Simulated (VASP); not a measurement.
# Rh (I4/mmm) in VASP: notebook, part 2 of 2

VASP 6.6.1.

## (3) Single point, r2SCAN (strain -0.015 along x and y, +0.015 along z)

Contents of POSCAR:

```
Rh
1.0
    0.0000000000      1.8730267500      1.9300732500
    1.8730267500      0.0000000000      1.9300732500
    1.8730267500      1.8730267500      0.0000000000
Rh
1
Direct
    0.0000000000      0.0000000000      0.0000000000
```

Contents of INCAR.step1:

```
SYSTEM = Rh
  PREC = Accurate
  ENCUT = 680
  ISMEAR = 0
  SIGMA = 0.15
  LREAL = .False.
  LASPH = .True.
  NELM = 120
  NBANDS = 14
  GGA = PE
  ALGO = Normal
  EDIFF = 1E-5
  LWAVE = .True.
  LCHARG = .False.
  GGA_COMPAT = .False.
```

Contents of INCAR.step2:

```
SYSTEM = Rh
  PREC = Accurate
  ENCUT = 680
  EDIFF = 1E-6
  ISMEAR = 0
  SIGMA = 0.15
  LREAL = .False.
  LASPH = .True.
  NELM = 120
  ALGO = Normal
  ISIF = 2
  LWAVE = .False.
  LCHARG = .False.
  METAGGA = R2SCAN
  LMIXTAU = .True.
  NBANDS = 14
  ISTART = 1
  GGA_COMPAT = .False.
```

Contents of KPOINTS:

```
Automatic mesh
0
Gamma
  22 22 22
  0 0 0
```

Potentials or basis: VASP PAW PBE potentials, release 64 (Rh_sv_GW).

On the command line:

```sh
cat potpaw_PBE.64/Rh_sv_GW/POTCAR > POTCAR
cp INCAR.step1 INCAR
mpirun -np 1 vasp_std > vasp.out
cp INCAR.step2 INCAR
mpirun -np 1 vasp_std > vasp.out
```

OUTCAR:

```text
SYSTEM = Rh
   PREC = Accurate
   ENCUT = 680
   EDIFF = 1E-6
   ISMEAR = 0
   LREAL = .False.
   LASPH = .True.
   NELM = 120
   ISIF = 2
   METAGGA = R2SCAN
   ISTART = 1

 ion  position               nearest neighbor table
   1  0.000  0.000  0.000-

  LATTYP: Found a body centered tetragonal cell.
 ALAT       =     2.6488598325
 C/A-ratio  =     1.4572860567

  Lattice vectors:

 A1 = (  -1.8730267500,   0.0000000000,   1.9300732500)
 A2 = (   1.8730267500,   0.0000000000,   1.9300732500)
 A3 = (   0.0000000000,   1.8730267500,  -1.9300732500)

Analysis of symmetry for initial positions (statically):
=====================================================================
 Subroutine PRICEL returns:
 Original cell was already a primitive cell.

 Routine SETGRP: Setting up the symmetry group for a
 body centered tetragonal supercell.

 Subroutine GETGRP returns: Found 16 space group operations
 (whereof 16 operations were pure point group operations)
 out of a pool of 16 trial point group operations.

The static configuration has the point symmetry D_4h.

Analysis of symmetry for dynamics (positions and initial velocities):
=====================================================================
 Subroutine PRICEL returns:
 Original cell was already a primitive cell.

 Routine SETGRP: Setting up the symmetry group for a
 body centered tetragonal supercell.

 Subroutine GETGRP returns: Found 16 space group operations
 (whereof 16 operations were pure point group operations)
 out of a pool of 16 trial point group operations.

The dynamic configuration has the point symmetry D_4h.

 Subroutine INISYM returns: Found 16 space group operations
 (whereof 16 operations are pure point group operations),
 and found     1 'primitive' translations

----------------------------------------------------------------------------------------

                                     Primitive cell

  volume of cell :      13.5423

  direct lattice vectors                    reciprocal lattice vectors
     0.000000000  1.873026750  1.930073250    -0.266947602  0.266947602  0.259057525
     1.873026750  0.000000000  1.930073250     0.266947602 -0.266947602  0.259057525
     1.873026750  1.873026750  0.000000000     0.266947602  0.266947602 -0.259057525

  length of vectors
     2.689500317  2.689500317  2.648859833     0.457856797  0.457856797  0.457856797

  position of ions in fractional coordinates (direct lattice)
     0.000000000  0.000000000  0.000000000

  ion indices of the primitive-cell ions
   primitive index   ion index
                 1           1

----------------------------------------------------------------------------------------

 KPOINTS: Automatic mesh

Automatic generation of k-mesh.
 Grid dimensions read from file:
 generate k-points for:   22   22   22

 Generating k-lattice:

  Cartesian coordinates                     Fractional coordinates (reciprocal lattice)
    -0.012133982  0.012133982  0.011775342     0.045454545  0.000000000  0.000000000
     0.012133982 -0.012133982  0.011775342     0.000000000  0.045454545  0.000000000
     0.012133982  0.012133982 -0.011775342    -0.000000000 -0.000000000  0.045454545

  Length of vectors
     0.020811673  0.020811673  0.020811673

  Shift w.r.t. Gamma in fractional coordinates (k-lattice)
     0.000000000  0.000000000  0.000000000

 Subroutine IBZKPT returns following result:
 ===========================================

 Found    834 irreducible k-points:

 Following reciprocal coordinates:
            Coordinates               Weight
  0.000000  0.000000  0.000000      1.000000
  0.045455  0.000000  0.000000      8.000000
  0.090909  0.000000  0.000000      8.000000
  0.136364  0.000000  0.000000      8.000000
  0.181818 -0.000000  0.000000      8.000000
  0.227273  0.000000  0.000000      8.000000
[... 16 lines left out ...]
  0.500000  0.045455  0.000000      8.000000
 -0.454545  0.045455  0.000000      8.000000
 [... further k-points ...]
   k-points           NKPTS =    834   k-points in BZ     NKDIM =    834   number of bands    NBANDS=     14
   number of dos      NEDOS =    301   number of ions     NIONS =      1
   total plane-waves  NPLWV =  13824
   dimension x,y,z NGX =    24 NGY =   24 NGZ =   24
   dimension x,y,z NGXF=    48 NGYF=   48 NGZF=   48
   ions per type =               1
   NGX,Y,Z   is equivalent  to a cutoff of  14.84, 14.84, 15.06 a.u.
   NGXF,Y,Z  is equivalent  to a cutoff of  29.67, 29.67, 30.13 a.u.
 SYSTEM =  Rh
   PREC   = accura    normal or accurate (medium, high low for compatibility)
   ISTART =      1    job   : 0-new  1-cont  2-samecut
   ICHARG =      0    charge: 1-file 2-atom 10-const
   ISPIN  =      1    spin polarized calculation?
   LNONCOLLINEAR =      F non collinear calculations
   LSORBIT =      F    spin-orbit coupling
   LASPH  =      T    aspherical Exc in radial PAW
   ENCUT  =  680.0 eV  49.98 Ry    7.07 a.u.   5.72  5.72  5.63*2*pi/ulx,y,z
   NELM   =    120;   NELMIN=  2; NELMDL=  0     # of ELM steps
   EDIFF  = 0.1E-05   stopping-criterion for ELM
   LREAL  =      F    real-space projection
   EDIFFG = 0.1E-04   stopping-criterion for IOM
   NSW    =      0    number of steps for IOM
   IBRION =     -1    ionic relax: 0-MD 1-quasi-New 2-CG
   NFREE  =      0    steps in history (QN), initial steepest desc. (CG)
   ISIF   =      2    stress and relaxation
   ISYM   =      2    0-nonsym 1-usesym 2-fastsym
   POTIM  = 0.5000    time-step for ionic-motion
   TEBEG  =    0.0;   TEEND  =   0.0 temperature during run
   PSTRESS=    0.0 pullay stress
   NELECT =      17.0000    total number of electrons
   NUPDOWN=      -1.0000    fix difference up-down
   EMIN   =  10.00;   EMAX   =-10.00  energy-range for DOS
   EFERMI =   0.00;   METHOD = LEGACY
   ISMEAR =     0;   SIGMA  =   0.15  broadening in eV -4-tet -1-fermi 0-gaus
   EFERMI_NEDOS =   21; number of points for ismear=-14 and -15
   IALGO  =     38    algorithm
   IMIX   =      4    mixing-type and parameters
     AMIX     =   0.40;   BMIX     =  1.00
     AMIX_MAG =   1.60;   BMIX_MAG =  1.00
  volume/ion in A,a.u.               =      13.54        91.39
  Fermi-wavevector in a.u.,A,eV,Ry     =   1.766013  3.337281 42.433875  3.118802
  Thomas-Fermi vector in A             =   2.833680
   LORBIT       =      0    0 simple, 1 ext, 2 COOP (PROOUT), +10 PAW based schemes
   METAGGA = R2SCAN    functional components
   LHFCALC =     F    Hartree Fock is set to
   AEXX    =    0.0000 exact exchange contribution
   IVDW    =     0    specifies the selected vdW correction
   LEPSILON=     F    determine dielectric tensor
   LRPA    =     F    only Hartree local field effects (RPA)
 non-spin polarized calculation
 Gauss-broadening in eV      SIGMA  =   0.15
  energy-cutoff  :      680.00
  volume of cell :       13.54
 maximum number of plane-waves:       560
   NGX = 11   NGY = 11   NGZ = 11

 number of electron      17.0000001 magnetization

 Free energy of the ion-electron system (eV)
  ---------------------------------------------------
  ext. energy  EPLUGINS =         0.00000000
  ---------------------------------------------------
  free energy    TOTEN  =       -23.28462245 eV

  energy without entropy =      -23.27056103  energy(sigma->0) =      -23.27759174

 E-fermi :  10.9401     XC(G=0): -15.3871

 val. band max:       10.9387996399   @ k =   0.3182   0.1818   0.0000
 cond. band min:      10.9416580907   @ k =  -0.4545   0.0000   0.4091
 fundamental gap:      0.0028584509
 Fermi energy:        10.9401434199

 k-point     1 :       0.0000    0.0000    0.0000
  band No.  band energies     occupation
      1     -70.2716      2.00000
      2     -36.8901      2.00000
      3     -36.8718      2.00000
      4     -36.8718      2.00000
      5       2.6837      2.00000
      6       7.4802      2.00000
      7       7.8290      2.00000
      8       7.8290      2.00000
      9       9.6396      2.00000
     10      10.0574      2.00000
     11      27.4145      0.00000
     12      32.5046      0.00000
     13      33.4521      0.00000
     14      33.4521      0.00000
[... 375 lines left out ...]
 k-point    24 :      -0.4545    0.0455    0.0000
  band No.  band energies     occupation
      1     -70.1402      2.00000
      2     -37.6895      2.00000
      3     -37.0265      2.00000
      4     -36.9671      2.00000
      5       4.5709      2.00000
      6       7.3858      2.00000
      7       7.8232      2.00000
      8      10.7678      1.89582
      9      11.3797      0.00003
     10      12.6356      0.00000
     11      20.3828      0.00000
     12      27.1277      0.00000
     13      32.5715      0.00000
     14      33.4903      0.00000

 [... further k-points ...]

------------------------ aborting loop because EDIFF is reached ----------------------------------------

  FORCE on cell =-STRESS in cart. coord.  units (eV):
  Direction    XX          YY          ZZ          XY          YZ          ZX
  --------------------------------------------------------------------------------------
  -------------------------------------------------------------------------------------
  Total        0.5593267      0.5593267     -0.1016592      0.0000000      0.0000000      0.0000000
  in kB       66.1735401     66.1735401    -12.0272320      0.0000000      0.0000000      0.0000000
  external PRESSURE =      40.1066160 kB  Pullay stress =       0.0000000 kB

 VOLUME and BASIS-vectors are now :
 -----------------------------------------------------------------------------
  energy-cutoff  :      680.00
  volume of cell :       13.54
      direct lattice vectors                 reciprocal lattice vectors
     0.000000000  1.873026750  1.930073250    -0.266947602  0.266947602  0.259057525
     1.873026750  0.000000000  1.930073250     0.266947602 -0.266947602  0.259057525
     1.873026750  1.873026750  0.000000000     0.266947602  0.266947602 -0.259057525

 POSITION                                       TOTAL-FORCE (eV/Angst)
 -----------------------------------------------------------------------------------
      0.00000      0.00000      0.00000        -0.000000      0.000000     -0.000000
 -----------------------------------------------------------------------------------
    total drift:                               -0.000000      0.000000     -0.000000

  FREE ENERGIE OF THE ION-ELECTRON SYSTEM (eV)
  ---------------------------------------------------
  free  energy   TOTEN  =       -23.2846224460 eV

  energy  without entropy=      -23.2705610296  energy(sigma->0) =      -23.27759174
```

Wall time 8.7 min (1 thread of Intel Xeon Platinum 8259CL at 2.50GHz (Skylake/Cascade Lake), shared host); peak memory 0.41 GiB.

What came out:

```yaml
Free_energy: -23.2846 eV
Pressure: 4.0 GPa
Band_gap_on_the_k_mesh: zero (an odd number of electrons rules out a gap without spin polarisation)
```

Stress tensor (GPa, compression positive):
```
 6.62  0.00  0.00
 0.00  6.62  0.00
 0.00  0.00 -1.20
```

Caveat: the cell differs from its parent crystal (strain -0.015 along x and y, +0.015 along z); the stress differs along the axes, from -1 to 7 GPa; the PAW data sets were made with another functional, which shifts forces and pressure a little.
